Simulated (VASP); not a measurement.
# RaSe (F-43m) in VASP: a series of runs

RaSe is run at these levels: PBEsol, LDA; tasks: single point.

Program: VASP 6.6.1. These are calculated values, not measurements. Logs are shortened: lines on timing, memory, paths and dates and some standing lists are left out, and cuts for length are marked.

### 1 The cell of the first run

Symmetry: F-43m, No. 216, cubic system. The conventional cell has a = 7.529 Å, b = 7.529 Å, c = 7.529 Å, α = 90.00°, β = 90.00°, γ = 90.00°. Within 4.3 Å of Ra (site symmetry -43m) lie 4 Se at 3.26 Å. Within 4.3 Å of Se (site symmetry -43m) lie 4 Ra at 3.26 Å.

### 2 Single point, PBEsol

Input file INCAR:

```
  ALGO = Normal
  EDIFF = 1E-6
  ENCUT = 500
  GGA = PS
  GGA_COMPAT = False
  ISIF = 2
  ISMEAR = 0
  LASPH = True
  LCHARG = False
  LREAL = False
  LWAVE = False
  NBANDS = 15
  NELM = 120
  PREC = Accurate
  SIGMA = 0.05
```

Input file KPOINTS:

```
k-points
0
Gamma
  6 6 6
```

Input file POSCAR:

```
RaSe
1.0
    0.0000000000      3.7644123224      3.7644123224
    3.7644123224      0.0000000000      3.7644123224
    3.7644123224      3.7644123224      0.0000000000
Ra Se
1 1
Direct
    0.0000000000      0.0000000000      0.0000000000
    0.2500000000      0.2500000000      0.2500000000
```

Potentials or basis: VASP PAW PBE potentials, release 64 (Ra_sv, Se).

Command:

```
cat potpaw_PBE.64/Ra_sv/POTCAR potpaw_PBE.64/Se/POTCAR > POTCAR
mpirun -np 1 vasp_std > vasp.out
```

OUTCAR:

```text
EDIFF = 1E-6
   ENCUT = 500
   GGA = PS
   ISIF = 2
   ISMEAR = 0
   LASPH = True
   LREAL = False
   NELM = 120
   PREC = Accurate

 ion  position               nearest neighbor table
   1  0.000  0.000  0.000-
   2  0.250  0.250  0.250-

  LATTYP: Found a face centered cubic cell.
 ALAT       =     7.5288246448

  Lattice vectors:

 A1 = (   0.0000000000,   3.7644123224,   3.7644123224)
 A2 = (   3.7644123224,   0.0000000000,   3.7644123224)
 A3 = (   3.7644123224,   3.7644123224,   0.0000000000)

Analysis of symmetry for initial positions (statically):
=====================================================================
 Subroutine PRICEL returns:
 Original cell was already a primitive cell.

 Routine SETGRP: Setting up the symmetry group for a
 face centered cubic supercell.

 Subroutine GETGRP returns: Found 24 space group operations
 (whereof 24 operations were pure point group operations)
 out of a pool of 48 trial point group operations.

The static configuration has the point symmetry T_d .

Analysis of symmetry for dynamics (positions and initial velocities):
=====================================================================
 Subroutine PRICEL returns:
 Original cell was already a primitive cell.

 Routine SETGRP: Setting up the symmetry group for a
 face centered cubic supercell.

 Subroutine GETGRP returns: Found 24 space group operations
 (whereof 24 operations were pure point group operations)
 out of a pool of 48 trial point group operations.

The dynamic configuration has the point symmetry T_d .

 Subroutine INISYM returns: Found 24 space group operations
 (whereof 24 operations are pure point group operations),
 and found     1 'primitive' translations

----------------------------------------------------------------------------------------

                                     Primitive cell

  volume of cell :     106.6895

  direct lattice vectors                    reciprocal lattice vectors
     0.000000000  3.764412322  3.764412322    -0.132822857  0.132822857  0.132822857
     3.764412322  0.000000000  3.764412322     0.132822857 -0.132822857  0.132822857
     3.764412322  3.764412322  0.000000000     0.132822857  0.132822857 -0.132822857

  length of vectors
     5.323682961  5.323682961  5.323682961     0.230055937  0.230055937  0.230055937

  position of ions in fractional coordinates (direct lattice)
     0.000000000  0.000000000  0.000000000
     0.250000000  0.250000000  0.250000000

  ion indices of the primitive-cell ions
   primitive index   ion index
                 1           1
                 2           2

----------------------------------------------------------------------------------------

 KPOINTS: k-points

Automatic generation of k-mesh.
 Grid dimensions read from file:
 generate k-points for:    6    6    6

 Generating k-lattice:

  Cartesian coordinates                     Fractional coordinates (reciprocal lattice)
    -0.022137143  0.022137143  0.022137143     0.166666667  0.000000000  0.000000000
     0.022137143 -0.022137143  0.022137143     0.000000000  0.166666667  0.000000000
     0.022137143  0.022137143 -0.022137143     0.000000000  0.000000000  0.166666667

  Length of vectors
     0.038342656  0.038342656  0.038342656

  Shift w.r.t. Gamma in fractional coordinates (k-lattice)
     0.000000000  0.000000000  0.000000000

 Subroutine IBZKPT returns following result:
 ===========================================

 Found     16 irreducible k-points:

 Following reciprocal coordinates:
            Coordinates               Weight
  0.000000  0.000000  0.000000      1.000000
  0.166667  0.000000  0.000000      8.000000
  0.333333  0.000000  0.000000      8.000000
  0.500000  0.000000  0.000000      4.000000
  0.166667  0.166667  0.000000      6.000000
  0.333333  0.166667  0.000000     24.000000
[... 8 lines left out ...]
 -0.333333  0.333333  0.166667     24.000000
 -0.333333  0.500000  0.166667     12.000000
   k-points           NKPTS =     16   k-points in BZ     NKDIM =     16   number of bands    NBANDS=     15
   number of dos      NEDOS =    301   number of ions     NIONS =      2
   total plane-waves  NPLWV =  64000
   dimension x,y,z NGX =    40 NGY =   40 NGZ =   40
   dimension x,y,z NGXF=    80 NGYF=   80 NGZF=   80
   ions per type =               1   1
   NGX,Y,Z   is equivalent  to a cutoff of  12.49, 12.49, 12.49 a.u.
   NGXF,Y,Z  is equivalent  to a cutoff of  24.98, 24.98, 24.98 a.u.
 SYSTEM =  unknown system
   PREC   = accura    normal or accurate (medium, high low for compatibility)
   ISTART =      0    job   : 0-new  1-cont  2-samecut
   ICHARG =      2    charge: 1-file 2-atom 10-const
   ISPIN  =      1    spin polarized calculation?
   LNONCOLLINEAR =      F non collinear calculations
   LSORBIT =      F    spin-orbit coupling
   LASPH  =      T    aspherical Exc in radial PAW
   ENCUT  =  500.0 eV  36.75 Ry    6.06 a.u.   9.71  9.71  9.71*2*pi/ulx,y,z
   NELM   =    120;   NELMIN=  2; NELMDL= -5     # of ELM steps
   EDIFF  = 0.1E-05   stopping-criterion for ELM
   LREAL  =      F    real-space projection
   EDIFFG = 0.1E-04   stopping-criterion for IOM
   NSW    =      0    number of steps for IOM
   IBRION =     -1    ionic relax: 0-MD 1-quasi-New 2-CG
   NFREE  =      0    steps in history (QN), initial steepest desc. (CG)
   ISIF   =      2    stress and relaxation
   ISYM   =      2    0-nonsym 1-usesym 2-fastsym
   POTIM  = 0.5000    time-step for ionic-motion
   TEBEG  =    0.0;   TEEND  =   0.0 temperature during run
   PSTRESS=    0.0 pullay stress
   NELECT =      16.0000    total number of electrons
   NUPDOWN=      -1.0000    fix difference up-down
   EMIN   =  10.00;   EMAX   =-10.00  energy-range for DOS
[... 5 lines left out ...]
     AMIX     =   0.40;   BMIX     =  1.00
     AMIX_MAG =   1.60;   BMIX_MAG =  1.00
  volume/ion in A,a.u.               =      53.34       359.99
  Fermi-wavevector in a.u.,A,eV,Ry     =   0.869776  1.643639 10.292958  0.756511
  Thomas-Fermi vector in A             =   1.988647
   LORBIT       =      0    0 simple, 1 ext, 2 COOP (PROOUT), +10 PAW based schemes
   GGA     = PS    functional components
   LHFCALC =     F    Hartree Fock is set to
   AEXX    =    0.0000 exact exchange contribution
   IVDW    =     0    specifies the selected vdW correction
   LEPSILON=     F    determine dielectric tensor
   LRPA    =     F    only Hartree local field effects (RPA)
 non-spin polarized calculation
 Gauss-broadening in eV      SIGMA  =   0.05
  energy-cutoff  :      500.00
  volume of cell :      106.69
 maximum number of plane-waves:      2733
   NGX = 19   NGY = 19   NGZ = 19

 number of electron      16.0000001 magnetization

 Free energy of the ion-electron system (eV)
  ---------------------------------------------------
  ext. energy  EPLUGINS =         0.00000000
  ---------------------------------------------------
  free energy    TOTEN  =        -8.66336502 eV

  energy without entropy =       -8.66336502  energy(sigma->0) =       -8.66336502

 E-fermi :   0.3436     XC(G=0):  -7.1378

 val. band max:        0.1007238996   @ k =  -0.3333   0.5000   0.1667
 cond. band min:       1.9754172552   @ k =   0.0000   0.0000   0.0000
 fundamental gap:      1.8746933556
 Fermi energy:         0.3436255019

 k-point     1 :       0.0000    0.0000    0.0000
  band No.  band energies     occupation
      1     -28.3600      2.00000
      2     -10.2742      2.00000
      3     -10.0834      2.00000
      4     -10.0834      2.00000
      5     -10.0834      2.00000
      6      -0.5203      2.00000
      7      -0.5203      2.00000
      8      -0.5203      2.00000
      9       1.9754      0.00000
     10       5.0429      0.00000
     11       5.0429      0.00000
     12       6.4788      0.00000
     13       6.4788      0.00000
     14       6.4788      0.00000
     15       9.1877      0.00000

 k-point     2 :       0.1667    0.0000    0.0000
  band No.  band energies     occupation
      1     -28.3588      2.00000
      2     -10.6593      2.00000
      3     -10.0928      2.00000
      4     -10.0928      2.00000
      5      -9.6863      2.00000
      6      -0.6503      2.00000
      7      -0.4573      2.00000
      8      -0.4573      2.00000
      9       2.5832      0.00000
     10       4.8136      0.00000
     11       4.8136      0.00000
     12       6.1865      0.00000
     13       7.0439      0.00000
     14       7.0439      0.00000
     15       7.6171      0.00000

 k-point     3 :       0.3333    0.0000    0.0000
  band No.  band energies     occupation
      1     -28.3564      2.00000
      2     -10.9882      2.00000
      3     -10.1114      2.00000
      4     -10.1114      2.00000
      5      -9.3389      2.00000
      6      -0.6900      2.00000
      7      -0.3379      2.00000
      8      -0.3379      2.00000
      9       3.6235      0.00000
     10       4.8126      0.00000
     11       4.8126      0.00000
     12       5.3920      0.00000
     13       6.7073      0.00000
     14       6.9224      0.00000
     15       6.9224      0.00000

 k-point     4 :       0.5000    0.0000    0.0000
  band No.  band energies     occupation
      1     -28.3552      2.00000
      2     -11.1065      2.00000
      3     -10.1206      2.00000
      4     -10.1206      2.00000
      5      -9.2144      2.00000
      6      -0.6257      2.00000
      7      -0.2825      2.00000
      8      -0.2825      2.00000
      9       4.1389      0.00000
     10       4.5210      0.00000
     11       5.0929      0.00000
     12       5.0929      0.00000
     13       6.2349      0.00000
     14       6.2349      0.00000
     15       7.7908      0.00000
[... 163 lines left out ...]
 k-point    14 :       0.5000    0.3333    0.1667
  band No.  band energies     occupation
      1     -28.3549      2.00000
      2     -11.1130      2.00000
      3     -10.1871      2.00000
      4     -10.1422      2.00000
      5      -9.1143      2.00000
      6      -0.8203      2.00000
      7      -0.2439      2.00000
      8      -0.0945      2.00000
      9       3.6465      0.00000
     10       4.3110      0.00000
     11       5.4534      0.00000
     12       5.6030      0.00000
     13       6.8175      0.00000
     14       6.9918      0.00000
     15       7.6114      0.00000

 k-point    15 :      -0.3333    0.3333    0.1667
  band No.  band energies     occupation
      1     -28.3541      2.00000
      2     -11.1711      2.00000
      3     -10.2117      2.00000
      4     -10.1552      2.00000
      5      -9.0241      2.00000
      6      -0.6951      2.00000
      7      -0.3309      2.00000
      8      -0.0095      2.00000
      9       3.4797      0.00000
     10       4.3276      0.00000
     11       5.3637      0.00000
     12       6.0698      0.00000
     13       6.5608      0.00000
     14       7.2545      0.00000
     15       7.9791      0.00000

 k-point    16 :      -0.3333    0.5000    0.1667
  band No.  band energies     occupation
      1     -28.3537      2.00000
      2     -11.2002      2.00000
      3     -10.2052      2.00000
      4     -10.1760      2.00000
      5      -8.9822      2.00000
      6      -0.8554      2.00000
      7      -0.1901      2.00000
      8       0.1007      2.00000
      9       3.3237      0.00000
     10       4.2301      0.00000
     11       5.8185      0.00000
     12       6.1007      0.00000
     13       7.0494      0.00000
     14       7.2032      0.00000
     15       7.5171      0.00000

------------------------ aborting loop because EDIFF is reached ----------------------------------------

  FORCE on cell =-STRESS in cart. coord.  units (eV):
  Direction    XX          YY          ZZ          XY          YZ          ZX
  --------------------------------------------------------------------------------------
  -------------------------------------------------------------------------------------
  Total       -0.6530855     -0.6530855     -0.6530855     -0.0000000      0.0000000      0.0000000
  in kB       -9.8075165     -9.8075165     -9.8075165     -0.0000000      0.0000000      0.0000000
  external PRESSURE =      -9.8075165 kB  Pullay stress =       0.0000000 kB

 VOLUME and BASIS-vectors are now :
 -----------------------------------------------------------------------------
  energy-cutoff  :      500.00
  volume of cell :      106.69
      direct lattice vectors                 reciprocal lattice vectors
     0.000000000  3.764412322  3.764412322    -0.132822857  0.132822857  0.132822857
     3.764412322  0.000000000  3.764412322     0.132822857 -0.132822857  0.132822857
     3.764412322  3.764412322  0.000000000     0.132822857  0.132822857 -0.132822857

 POSITION                                       TOTAL-FORCE (eV/Angst)
 -----------------------------------------------------------------------------------
      0.00000      0.00000      0.00000        -0.000000     -0.000000     -0.000000
      1.88221      1.88221      1.88221         0.000000      0.000000      0.000000
 -----------------------------------------------------------------------------------
    total drift:                                0.000000      0.000000      0.000000

  FREE ENERGIE OF THE ION-ELECTRON SYSTEM (eV)
  ---------------------------------------------------
  free  energy   TOTEN  =        -8.6633650176 eV

  energy  without entropy=       -8.6633650176  energy(sigma->0) =       -8.66336502
```

Wall time 37 s (1 thread of Intel Xeon Platinum 8259CL at 2.50GHz (Skylake/Cascade Lake), shared host); peak memory 0.25 GiB.

Results:

```yaml
Free_energy: -8.6634 eV
Pressure: -1.0 GPa
Band_gap_on_the_k_mesh: 1.87 eV (least direct gap 2.50 eV)
```

Caveat: the PAW data sets were made with another functional, which shifts forces and pressure a little; spin-orbit coupling is left out, which moves the levels of the heavy elements. A k mesh can miss the band edges.

### 3 Single point, LDA

Input file INCAR:

```
PREC = Accurate
ENCUT = 500
EDIFF = 1E-6
ISMEAR = 0
SIGMA = 0.05
LREAL = False
LASPH = True
NELM = 120
ALGO = Normal
ISIF = 2
LWAVE = False
LCHARG = False
NBANDS = 15
GGA_COMPAT = False
```

Input file KPOINTS:

```
regular mesh
0
Gamma
  6 6 6
```

POSCAR is that of step 2.

Potentials or basis: VASP PAW LDA potentials, release 64 (Ra_sv, Se).

Command:

```
cat potpaw_LDA.64/Ra_sv/POTCAR potpaw_LDA.64/Se/POTCAR > POTCAR
mpirun -np 1 vasp_std > vasp.out
```

Wall time 27 s (1 thread of Intel Xeon Platinum 8259CL at 2.50GHz (Skylake/Cascade Lake), shared host); peak memory 0.21 GiB.

It converged, with:

| Item | Value |
| --- | --- |
| Free energy | -9.0187 eV |
| Pressure | -1.7 GPa |
| Band gap on the k mesh | 1.71 eV (least direct gap 2.34 eV) |

Levels at points of the mesh, in eV from the valence-band top:
| k point | band 5 | band 6 | band 7 | band 8 | band 9 | band 10 | band 11 | band 12 |
| --- | --- | --- | --- | --- | --- | --- | --- | --- |
| (0.00, 0.00, 0.00) | -10.17 | -0.63 | -0.63 | -0.63 | 1.71 | 4.86 | 4.86 | 6.26 |
| (0.50, 0.00, 0.00) | -9.33 | -0.75 | -0.39 | -0.39 | 3.88 | 4.31 | 4.89 | 4.89 |
| (0.50, 0.50, 0.00) | -9.12 | -1.21 | -0.01 | -0.01 | 3.08 | 4.08 | 5.99 | 5.99 |

Caveat: spin-orbit coupling is left out, which moves the levels of the heavy elements. A k mesh can miss the band edges.
